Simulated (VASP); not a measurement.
Write the native input for VASP 6.6.1 that does the following.

* Task: single point
* Functional: PBE
* Potentials or basis: VASP PAW PBE potentials, release 64 (Ga_d, N)
* Cutoff: 600 eV
* k mesh: 9 × 9 × 6
* Occupations: gaussian, width 0.01 eV
* Spin: no spin polarisation
* Dipole correction: no
* Further INCAR settings: ALGO = Normal; EDIFF = 1e-06; NBANDS = 26

The structure of GaN lies in POSCAR:

```
GaN
1.0
    3.1900000000      0.0000000000      0.0000000000
   -1.5950000000      2.7626210381      0.0000000000
    0.0000000000      0.0000000000      5.1890000000
Ga N
2 2
Direct
    0.6666666700      0.3333333300      0.0000000000
    0.3333333300      0.6666666700      0.5000000000
    0.6666666700      0.3333333300      0.3780000000
    0.3333333300      0.6666666700      0.8780000000
```

One way to write it, as run:

INCAR

```
  PREC = Accurate
  ENCUT = 600
  EDIFF = 1E-6
  ISMEAR = 0
  SIGMA = 0.01
  LREAL = F
  LASPH = T
  NELM = 120
  ALGO = Normal
  ISIF = 2
  LWAVE = F
  LCHARG = T
  GGA = PE
  LELF = T
  LVHAR = T
  NBANDS = 26
  GGA_COMPAT = F
```

KPOINTS

```
regular mesh
0
Gamma
  9 9 6
```

Potentials or basis: VASP PAW PBE potentials, release 64 (Ga_d, N).

Launch:

```sh
$ cat potpaw_PBE.64/Ga_d/POTCAR potpaw_PBE.64/N/POTCAR > POTCAR
$ mpirun -np 1 vasp_std > vasp.out
```

It gave:

The pressure is 5.1 GPa and the largest force is 0.065 eV/Å. The band gap on the k mesh is 1.92 eV.

Caveat: the cell stands under pressure.

It took 76 s on 1 thread of Intel(R) Xeon(R) Processor (Emerald Rapids), with other jobs on the host, peak memory 0.21 GiB.
